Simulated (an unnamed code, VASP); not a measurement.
# Two plane-wave programs on ZrN

```
Zr N
1.0
     0.00000    2.31523    2.31523
     2.31523    0.00000    2.31523
     2.31523    2.31523    0.00000
Zr N
1 1
Direct
  0.50000 0.50000 0.50000
  0.00000 0.00000 0.00000
```

Alike in both runs: task single point; functional PBE; k mesh 10 × 10 × 10; occupations fermi-dirac, width 0.05 eV; no spin polarisation.

|  | VASP | unnamed code |
| --- | --- | --- |
| version | VASP 6.6.1 | unnamed code |
| potentials or method | VASP PAW PBE potentials, release 64 (Zr_sv, N) | unnamed-code PAW soft_1 |
| plane-wave cutoff (eV) | 600 | 420 |
| valence electrons in the cell | 17 | 17 |

```tsv
	VASP	unnamed code	unnamed code less VASP
gap on the k mesh at the Fermi level (eV)	none	none	-
pressure (GPa)	-5.4	-5.4	-0.05
```

A gap of «none» marks a metal or a gap that the smearing closes. With one functional, cell and mesh, what is left measures potentials, basis and numerics.

Time and hardware:

- unnamed code: 0.78 s of wall time on 1 thread of an Intel Xeon at 2.3 GHz, started by `dft run input.yaml --threads 1 --pin off --max-ram 3584MiB --backend cpu --events-out ev --progress --plain --runs-dir out`.

Each run was timed once on a host shared with other jobs, which can slow it. A time includes anything else that the run computed. The unnamed code was a development build. These times show the scale of the cost.
